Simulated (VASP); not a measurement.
# MnS (F-43m) in VASP: single point with PBE+U

Aim: the single point of MnS with PBE+U.

Everything below comes from runs of VASP 6.6.1. Logs are shortened: lines on timing, memory, paths and dates and some standing lists are left out, and cuts for length are marked.

## (1) The cell of the first run

Symmetry: F-43m, No. 216, cubic system. Conventional cell: a = 5.600 Å, b = 5.600 Å, c = 5.600 Å, α = 90.00°, β = 90.00°, γ = 90.00°. Mn (site symmetry -43m) has 4 S at 2.42 Å within 3.2 Å. Within 3.2 Å of S (site symmetry -43m) lie 4 Mn at 2.42 Å.

## (2) Single point, PBE+U

The input, INCAR:

```
SYSTEM = MnS
PREC = Accurate
ENCUT = 520
EDIFF = 1E-6
ISMEAR = 0
SIGMA = 0.05
LREAL = .FALSE.
LASPH = .TRUE.
NELM = 150
ALGO = Normal
ISIF = 2
LWAVE = .FALSE.
LCHARG = .FALSE.
LMAXMIX = 4
LDAU = .TRUE.
LDAUTYPE = 2
LDAUL = 2 -1
LDAUU = 3 0
LDAUJ = 0 0
LDAUPRINT = 1
GGA = PE
NBANDS = 16
```

The input, KPOINTS:

```
Automatic mesh
0
G
  6 6 6
  0 0 0
```

The input, POSCAR:

```
MnS
1.0
    0.0000000000      2.8000000000      2.8000000000
    2.8000000000      0.0000000000      2.8000000000
    2.8000000000      2.8000000000      0.0000000000
Mn S
1 1
Direct
    0.0000000000      0.0000000000      0.0000000000
    0.7500000000      0.7500000000      0.7500000000
```

Potentials or basis: VASP PAW PBE potentials, release 64 (Mn_pv, S).

Run with:

```sh
$ cat potpaw_PBE.64/Mn_pv/POTCAR potpaw_PBE.64/S/POTCAR > POTCAR
$ mpirun -np 1 vasp_std > vasp.out
```

OUTCAR:

```text
SYSTEM = MnS
   PREC = Accurate
   ENCUT = 520
   EDIFF = 1E-6
   ISMEAR = 0
   LREAL = .FALSE.
   LASPH = .TRUE.
   NELM = 150
   ISIF = 2
   GGA = PE

 ion  position               nearest neighbor table
   1  0.000  0.000  0.000-   2 2.42   2 2.42   2 2.42   2 2.42
   2  0.750  0.750  0.750-   1 2.42   1 2.42   1 2.42   1 2.42

  LATTYP: Found a face centered cubic cell.
 ALAT       =     5.6000000000

  Lattice vectors:

 A1 = (   0.0000000000,   2.8000000000,   2.8000000000)
 A2 = (   2.8000000000,   0.0000000000,   2.8000000000)
 A3 = (   2.8000000000,   2.8000000000,   0.0000000000)

Analysis of symmetry for initial positions (statically):
=====================================================================
 Subroutine PRICEL returns:
 Original cell was already a primitive cell.

 Routine SETGRP: Setting up the symmetry group for a
 face centered cubic supercell.

 Subroutine GETGRP returns: Found 24 space group operations
 (whereof 24 operations were pure point group operations)
 out of a pool of 48 trial point group operations.

The static configuration has the point symmetry T_d .

Analysis of symmetry for dynamics (positions and initial velocities):
=====================================================================
 Subroutine PRICEL returns:
 Original cell was already a primitive cell.

 Routine SETGRP: Setting up the symmetry group for a
 face centered cubic supercell.

 Subroutine GETGRP returns: Found 24 space group operations
 (whereof 24 operations were pure point group operations)
 out of a pool of 48 trial point group operations.

The dynamic configuration has the point symmetry T_d .

 Subroutine INISYM returns: Found 24 space group operations
 (whereof 24 operations are pure point group operations),
 and found     1 'primitive' translations

----------------------------------------------------------------------------------------

                                     Primitive cell

  volume of cell :      43.9040

  direct lattice vectors                    reciprocal lattice vectors
     0.000000000  2.800000000  2.800000000    -0.178571429  0.178571429  0.178571429
     2.800000000  0.000000000  2.800000000     0.178571429 -0.178571429  0.178571429
     2.800000000  2.800000000  0.000000000     0.178571429  0.178571429 -0.178571429

  length of vectors
     3.959797975  3.959797975  3.959797975     0.309294787  0.309294787  0.309294787

  position of ions in fractional coordinates (direct lattice)
     0.000000000  0.000000000  0.000000000
     0.750000000  0.750000000  0.750000000

  ion indices of the primitive-cell ions
   primitive index   ion index
                 1           1
                 2           2

----------------------------------------------------------------------------------------

 KPOINTS: Automatic mesh

Automatic generation of k-mesh.
 Grid dimensions read from file:
 generate k-points for:    6    6    6

 Generating k-lattice:

  Cartesian coordinates                     Fractional coordinates (reciprocal lattice)
    -0.029761905  0.029761905  0.029761905     0.166666667  0.000000000  0.000000000
     0.029761905 -0.029761905  0.029761905     0.000000000  0.166666667  0.000000000
     0.029761905  0.029761905 -0.029761905     0.000000000  0.000000000  0.166666667

  Length of vectors
     0.051549131  0.051549131  0.051549131

  Shift w.r.t. Gamma in fractional coordinates (k-lattice)
     0.000000000  0.000000000  0.000000000

 Subroutine IBZKPT returns following result:
 ===========================================

 Found     16 irreducible k-points:

 Following reciprocal coordinates:
            Coordinates               Weight
  0.000000  0.000000  0.000000      1.000000
  0.166667  0.000000  0.000000      8.000000
  0.333333  0.000000  0.000000      8.000000
  0.500000  0.000000  0.000000      4.000000
  0.166667  0.166667  0.000000      6.000000
  0.333333  0.166667  0.000000     24.000000
[... 8 lines left out ...]
 -0.333333  0.333333  0.166667     24.000000
 -0.333333  0.500000  0.166667     12.000000
   k-points           NKPTS =     16   k-points in BZ     NKDIM =     16   number of bands    NBANDS=     16
   number of dos      NEDOS =    301   number of ions     NIONS =      2
   total plane-waves  NPLWV =  27000
   dimension x,y,z NGX =    30 NGY =   30 NGZ =   30
   dimension x,y,z NGXF=    60 NGYF=   60 NGZF=   60
   ions per type =               1   1
   NGX,Y,Z   is equivalent  to a cutoff of  12.60, 12.60, 12.60 a.u.
   NGXF,Y,Z  is equivalent  to a cutoff of  25.19, 25.19, 25.19 a.u.
 SYSTEM =  MnS
   PREC   = accura    normal or accurate (medium, high low for compatibility)
   ISTART =      0    job   : 0-new  1-cont  2-samecut
   ICHARG =      2    charge: 1-file 2-atom 10-const
   ISPIN  =      1    spin polarized calculation?
   LNONCOLLINEAR =      F non collinear calculations
   LSORBIT =      F    spin-orbit coupling
   LASPH  =      T    aspherical Exc in radial PAW
   ENCUT  =  520.0 eV  38.22 Ry    6.18 a.u.   7.36  7.36  7.36*2*pi/ulx,y,z
   NELM   =    150;   NELMIN=  2; NELMDL= -5     # of ELM steps
   EDIFF  = 0.1E-05   stopping-criterion for ELM
   LREAL  =      F    real-space projection
   EDIFFG = 0.1E-04   stopping-criterion for IOM
   NSW    =      0    number of steps for IOM
   IBRION =     -1    ionic relax: 0-MD 1-quasi-New 2-CG
   NFREE  =      0    steps in history (QN), initial steepest desc. (CG)
   ISIF   =      2    stress and relaxation
   ISYM   =      2    0-nonsym 1-usesym 2-fastsym
   POTIM  = 0.5000    time-step for ionic-motion
   TEBEG  =    0.0;   TEEND  =   0.0 temperature during run
   PSTRESS=    0.0 pullay stress
   NELECT =      19.0000    total number of electrons
   NUPDOWN=      -1.0000    fix difference up-down
   EMIN   =  10.00;   EMAX   =-10.00  energy-range for DOS
   EFERMI =   0.00;   METHOD = LEGACY
   ISMEAR =     0;   SIGMA  =   0.05  broadening in eV -4-tet -1-fermi 0-gaus
   EFERMI_NEDOS =   21; number of points for ismear=-14 and -15
   IALGO  =     38    algorithm
   IMIX   =      4    mixing-type and parameters
     AMIX     =   0.40;   BMIX     =  1.00
     AMIX_MAG =   1.60;   BMIX_MAG =  1.00
  volume/ion in A,a.u.               =      21.95       148.14
  Fermi-wavevector in a.u.,A,eV,Ry     =   1.238297  2.340041 20.862879  1.533378
  Thomas-Fermi vector in A             =   2.372828
   LORBIT       =      0    0 simple, 1 ext, 2 COOP (PROOUT), +10 PAW based schemes
 LDA+U is selected, type is set to LDAUTYPE =  2
   angular momentum for each species LDAUL =     2   -1
   U (eV)           for each species LDAUU =   3.0  0.0
   J (eV)           for each species LDAUJ =   0.0  0.0
   GGA     = PE    functional components
   LHFCALC =     F    Hartree Fock is set to
   AEXX    =    0.0000 exact exchange contribution
   IVDW    =     0    specifies the selected vdW correction
   LEPSILON=     F    determine dielectric tensor
   LRPA    =     F    only Hartree local field effects (RPA)
 non-spin polarized calculation
 Gauss-broadening in eV      SIGMA  =   0.05
  energy-cutoff  :      520.00
  volume of cell :       43.90
 maximum number of plane-waves:      1243
 NGX is ok and might be reduce to    30
   NGX = 15   NGY = 15   NGZ = 15

atom =   1  type =  1  l = 2

 onsite density matrix

spin component  1

  0.2655 -0.0000 -0.0000 -0.0000  0.0000
 -0.0000  0.2655  0.0000  0.0000  0.0000
 -0.0000  0.0000  0.8717  0.0000 -0.0000
 -0.0000  0.0000  0.0000  0.2655 -0.0000
  0.0000  0.0000 -0.0000 -0.0000  0.8717

spin component  2

  0.2655 -0.0000 -0.0000 -0.0000  0.0000
 -0.0000  0.2655  0.0000  0.0000  0.0000
 -0.0000  0.0000  0.8717  0.0000 -0.0000
 -0.0000  0.0000  0.0000  0.2655 -0.0000
  0.0000  0.0000 -0.0000 -0.0000  0.8717

 occupancies and eigenvectors

  o =  0.2655  v =  0.0000  0.2859  0.0000 -0.9583 -0.0000  0.0000  0.0000  0.0000  0.0000  0.0000      0.0000  0.0000  0.0000  0.0000  0.0000  0.0000  0.0000  0.0000  0.0000  0.0000
  o =  0.2655  v =  0.0000  0.0000  0.0000  0.0000  0.0000  0.0000  0.2859  0.0000 -0.9583 -0.0000      0.0000  0.0000  0.0000  0.0000  0.0000  0.0000  0.0000  0.0000  0.0000  0.0000
  o =  0.2655  v =  0.0000 -0.9583 -0.0000 -0.2859 -0.0000  0.0000  0.0000  0.0000  0.0000  0.0000      0.0000  0.0000  0.0000  0.0000  0.0000  0.0000  0.0000  0.0000  0.0000  0.0000
  o =  0.2655  v =  0.0000  0.0000  0.0000  0.0000  0.0000  0.0000 -0.9583 -0.0000 -0.2859 -0.0000      0.0000  0.0000  0.0000  0.0000  0.0000  0.0000  0.0000  0.0000  0.0000  0.0000
  o =  0.2655  v =  0.0000  0.0000  0.0000  0.0000  0.0000  1.0000  0.0000  0.0000  0.0000  0.0000      0.0000  0.0000  0.0000  0.0000  0.0000  0.0000  0.0000  0.0000  0.0000  0.0000
  o =  0.2655  v =  1.0000  0.0000  0.0000  0.0000  0.0000  0.0000  0.0000  0.0000  0.0000  0.0000      0.0000  0.0000  0.0000  0.0000  0.0000  0.0000  0.0000  0.0000  0.0000  0.0000
  o =  0.8717  v =  0.0000  0.0000  0.0000  0.0000  0.0000  0.0000  0.0000 -0.9587 -0.0000  0.2845      0.0000  0.0000  0.0000  0.0000  0.0000  0.0000  0.0000  0.0000  0.0000  0.0000
  o =  0.8717  v =  0.0000  0.0000 -0.9587 -0.0000  0.2845  0.0000  0.0000  0.0000  0.0000  0.0000      0.0000  0.0000  0.0000  0.0000  0.0000  0.0000  0.0000  0.0000  0.0000  0.0000
  o =  0.8717  v =  0.0000  0.0000  0.0000  0.0000  0.0000  0.0000 -0.0000  0.2845 -0.0000  0.9587      0.0000  0.0000  0.0000  0.0000  0.0000  0.0000  0.0000  0.0000  0.0000  0.0000
  o =  0.8717  v =  0.0000 -0.0000  0.2845 -0.0000  0.9587  0.0000  0.0000  0.0000  0.0000  0.0000      0.0000  0.0000  0.0000  0.0000  0.0000  0.0000  0.0000  0.0000  0.0000  0.0000

 number of electron      18.9999993 magnetization

 Free energy of the ion-electron system (eV)
  ---------------------------------------------------
  ext. energy  EPLUGINS =         0.00000000
  ---------------------------------------------------
  free energy    TOTEN  =        -9.62051191 eV

  energy without entropy =       -9.61603145  energy(sigma->0) =       -9.61827168

 E-fermi :   4.0424     XC(G=0):  -9.3937

 val. band max:        3.9915841122   @ k =   0.5000   0.1667   0.0000
 cond. band min:       4.0479486807   @ k =   0.5000   0.3333   0.1667
 fundamental gap:      0.0563645685
 Fermi energy:         4.0423580003

 k-point     1 :       0.0000    0.0000    0.0000
  band No.  band energies     occupation
      1     -44.0266      2.00000
      2     -44.0266      2.00000
      3     -44.0265      2.00000
      4      -9.6208      2.00000
      5       0.5843      2.00000
      6       0.5843      2.00000
[... 281 lines left out ...]
      3     -44.0281      2.00000
      4      -8.7789      2.00000
      5      -0.8568      2.00000
      6       0.0391      2.00000
[... 8 lines left out ...]
     15      12.5509      0.00000
     16      12.5559      0.00000

------------------------ aborting loop because EDIFF is reached ----------------------------------------

  FORCE on cell =-STRESS in cart. coord.  units (eV):
  Direction    XX          YY          ZZ          XY          YZ          ZX
  --------------------------------------------------------------------------------------
  -------------------------------------------------------------------------------------
  Total       -4.3576389     -4.3576389     -4.3576389      0.0000000      0.0000000      0.0000000
  in kB     -159.0221892   -159.0221892   -159.0221892      0.0000000      0.0000000      0.0000000
  external PRESSURE =    -159.0221892 kB  Pullay stress =       0.0000000 kB

 VOLUME and BASIS-vectors are now :
 -----------------------------------------------------------------------------
  energy-cutoff  :      520.00
  volume of cell :       43.90
      direct lattice vectors                 reciprocal lattice vectors
     0.000000000  2.800000000  2.800000000    -0.178571429  0.178571429  0.178571429
     2.800000000  0.000000000  2.800000000     0.178571429 -0.178571429  0.178571429
     2.800000000  2.800000000  0.000000000     0.178571429  0.178571429 -0.178571429

 POSITION                                       TOTAL-FORCE (eV/Angst)
 -----------------------------------------------------------------------------------
      0.00000      0.00000      0.00000        -0.000000     -0.000000     -0.000000
      4.20000      4.20000      4.20000         0.000000      0.000000      0.000000
 -----------------------------------------------------------------------------------
    total drift:                                0.000001      0.000001      0.000001

  FREE ENERGIE OF THE ION-ELECTRON SYSTEM (eV)
  ---------------------------------------------------
  free  energy   TOTEN  =        -9.6205119088 eV

  energy  without entropy=       -9.6160314537  energy(sigma->0) =       -9.61827168
```

Wall time 7 s (1 thread of Intel Xeon 6975P-C (Granite Rapids), shared host); peak memory 0.16 GiB.

What came out:

```yaml
Free_energy: -9.6205 eV
Pressure: -15.9 GPa
```

Levels at points of the mesh, in eV from the Fermi level:
| k point | band 7 | band 8 | band 9 | band 10 | band 11 | band 12 |
| --- | --- | --- | --- | --- | --- | --- |
| (0.00, 0.00, 0.00) | -3.46 | -1.72 | -1.72 | 1.76 | 2.21 | 2.21 |
| (0.50, 0.00, 0.00) | -3.49 | -1.39 | -1.39 | 0.07 | 1.20 | 1.20 |
| (0.50, 0.50, 0.00) | -3.38 | -1.46 | -1.32 | -0.59 | 0.45 | 0.45 |

Eigenvalues of the final occupation matrices:
| site | spin | trace | eigenvalues |
| --- | --- | --- | --- |
| site 1 d | 1 | 2.54 | 0.27 0.27 0.27 0.87 0.87 |
| site 1 d | 2 | 2.54 | 0.27 0.27 0.27 0.87 0.87 |

Caveat: the run has no spin polarisation; U without spin polarisation on a metal has little footing.
